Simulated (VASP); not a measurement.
Set up this calculation in VASP 6.6.1, as the native input.

```yaml
Task: relaxation of cell and atoms
Functional: PBE
Potentials_or_basis: VASP PAW PBE potentials, release 64 (Na_pv, Au)
Cutoff: 600 eV
k_mesh: 8 × 8 × 8
Occupations: fermi-dirac, width 0.15 eV
Spin: no spin polarisation
Dipole_correction: no
Further_INCAR_settings: ALGO = Fast; EDIFF = 1e-06; IBRION = 2; EDIFFG = -0.001; NSW = 80; ISIF = 3
```

The structure of NaAu7 lies in POSCAR:

```
NaAu7
1.0
    0.0000000000      4.1698213534      4.1698213534
    4.1698213534      0.0000000000      4.1698213534
    4.1698213534      4.1698213534      0.0000000000
Na Au
1 7
Direct
    0.0000000000      0.0000000000      0.0000000000
    0.5000000000      0.5000000000      0.5000000000
    0.0000000000      0.5000000000      0.0000000000
    0.5000000000      0.0000000000      0.0000000000
    0.0000000000      0.5000000000      0.5000000000
    0.5000000000      0.0000000000      0.5000000000
    0.0000000000      0.0000000000      0.5000000000
    0.5000000000      0.5000000000      0.0000000000
```

These files were run (other wordings do the same):

INCAR

```
PREC = Accurate
ENCUT = 600
EDIFF = 1E-6
ISMEAR = -1
SIGMA = 0.15
LREAL = F
LASPH = T
NELM = 60
ALGO = Fast
ISIF = 3
LWAVE = F
LCHARG = F
GGA = PE
IBRION = 2
NSW = 80
EDIFFG = -0.001
```

KPOINTS

```
regular mesh
0
Gamma
  8 8 8
```

Potentials or basis: VASP PAW PBE potentials, release 64 (Na_pv, Au).

Command:

```bash
$ cat potpaw_PBE.64/Na_pv/POTCAR potpaw_PBE.64/Au/POTCAR > POTCAR
$ mpirun -np 1 vasp_std > vasp.out
```

It gave:

```yaml
Relaxed_volume: 18.12 Å³/atom
Relaxed_cell: a = 5.896 Å, b = 5.896 Å, c = 5.896 Å, α = 60.00°, β = 60.00°, γ = 60.00°
Space_group_after_relaxing_to_0.1_Å: Fm-3m (No. 225)
Energy_gained_by_relaxing: 0.0 meV/atom
Ionic_steps: 3
Pressure_after_relaxing: 0.0 GPa
Band_gap_on_the_k_mesh: zero (bands 42 and 43 overlap by 0.88 eV)
```

Caveat: spin-orbit coupling is left out, which moves the levels of the heavy elements.

It took 4.8 min on 1 thread of AMD EPYC 9R45 96-Core Processor (Zen 5) (shared host), peak memory 0.42 GiB.
